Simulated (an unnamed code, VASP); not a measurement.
## One calculation of CdI2, two programs

POSCAR

```
CdI2
1.0
    4.4168891040      0.0000000000      0.0000000000
   -2.2084445520      3.8251381697      0.0000000000
    0.0000000000      0.0000000000      6.6689268677
Cd I
1 2
Direct
    0.0000000000      0.0000000000      0.0000000000
    0.3333333333      0.6666666667      0.2467511237
    0.6666666667      0.3333333333      0.7532488763
```

INCAR.step1

```
PREC     = Accurate       # precision mode
ENCUT    = 550            # plane-wave cutoff, eV
ISMEAR   = 0              # smearing method
SIGMA    = 0.01           # smearing width, eV
LREAL    = False          # projectors in reciprocal space
LASPH    = True           # aspherical terms in the spheres
NELM     = 120            # most SCF steps
NBANDS   = 20             # bands
GGA      = PE             # functional
ALGO     = Normal         # electronic algorithm
EDIFF    = 1E-5           # SCF threshold, eV
LWAVE    = True           # write WAVECAR
LCHARG   = False          # write CHGCAR
GGA_COMPAT= False
```

Contents of INCAR.step2:

```
PREC     = Accurate       # precision mode
ENCUT    = 550            # plane-wave cutoff, eV
EDIFF    = 1E-6           # SCF threshold, eV
ISMEAR   = 0              # smearing method
SIGMA    = 0.01           # smearing width, eV
LREAL    = False          # projectors in reciprocal space
LASPH    = True           # aspherical terms in the spheres
NELM     = 120            # most SCF steps
ALGO     = Normal         # electronic algorithm
ISIF     = 2              # what is computed and relaxed
LWAVE    = False          # write WAVECAR
LCHARG   = True           # write CHGCAR
METAGGA  = R2SCAN         # meta-GGA
LMIXTAU  = True         
LELF     = True           # ELF
LVHAR    = True         
NBANDS   = 20             # bands
ISTART   = 1            
GGA_COMPAT= False
```

KPOINTS

```
Automatic mesh
0
Gamma
  12 12 4
```

Input for the unnamed code:

```yaml
crystal:
  lattice:
    - [4.416889104, 0.0, 0.0]
    - [-2.208444552, 3.8251381697, 0.0]
    - [0.0, 0.0, 6.6689268677]
  atoms:
    - { symbol: Cd, position: [0.0, 0.0, 0.0] }
    - { symbol: I, position: [0.3333333333, 0.6666666667, 0.2467511237] }
    - { symbol: I, position: [0.6666666667, 0.3333333333, 0.7532488763] }
kpoints:
  mp_grid: { grid: [12, 12, 4] }
  band_path:
    path:
      - [0.0, 0.0, 0.0]
      - [0.5, 0.0, 0.0]
      - [0.3333333333, 0.3333333333, 0.0]
      - [0.0, 0.0, 0.5]
      - [0.5, 0.0, 0.5]
      - [0.3333333333, 0.3333333333, 0.5]
    npoints: 1
hamiltonian:
  xc: r2scan
scf:
  occupations: { method: fixed }
  n_extra_bands: 4
output:
  forces: true
  stress: true
  eigenvalues: true
  write_density: true
  write_potential: true
  elf: true
  volumetric_format: npy
```

Change from the starting cell: epitaxial_xy strain +4.0%.

Alike in both runs: task single point; functional r2SCAN; k mesh 12 × 12 × 4; no spin polarisation.

```csv
,VASP,unnamed code
version,VASP 6.6.1,unnamed code
potentials or method,"VASP PAW PBE potentials, release 64 (Cd, I)","plane waves, PAW"
plane-wave cutoff (eV),550,500
occupations,"gaussian, width 0.01 eV",fixed
valence electrons in the cell,26,54
```

```csv
,VASP,unnamed code,unnamed code less VASP
gap on the k mesh at the Fermi level (eV),2.59,2.61,+0.024
pressure (GPa),-0.4,-0.5,-0.08
"traceless stress, the component that is largest in VASP (GPa)",1.26,1.28,+0.016
rms of the force components (eV/Å),0.006,0.003,-0.0031
```

VASP's potentials were made for PBE, not for r2SCAN. Atom by atom the forces differ by 0.009 eV/Å (rms over components). VASP's potentials hold 26 valence electrons a cell and the unnamed code's 54, so a difference there can come from the potentials and not from the codes.

Neither program's run includes spin-orbit coupling.

How long it took:

- unnamed code: 20 s of wall time on 4 threads of an Intel Xeon at 2.5 GHz (Skylake/Cascade Lake), started by `dft run input.yaml --threads 4 --pin off --max-ram 4608MiB --backend cpu --events-out ev --progress --plain --runs-dir out`.

Each time is that of a single run on a shared host, so it is rough. A time includes anything else that the run computed. The unnamed code was a development build. These times show the scale of the cost.
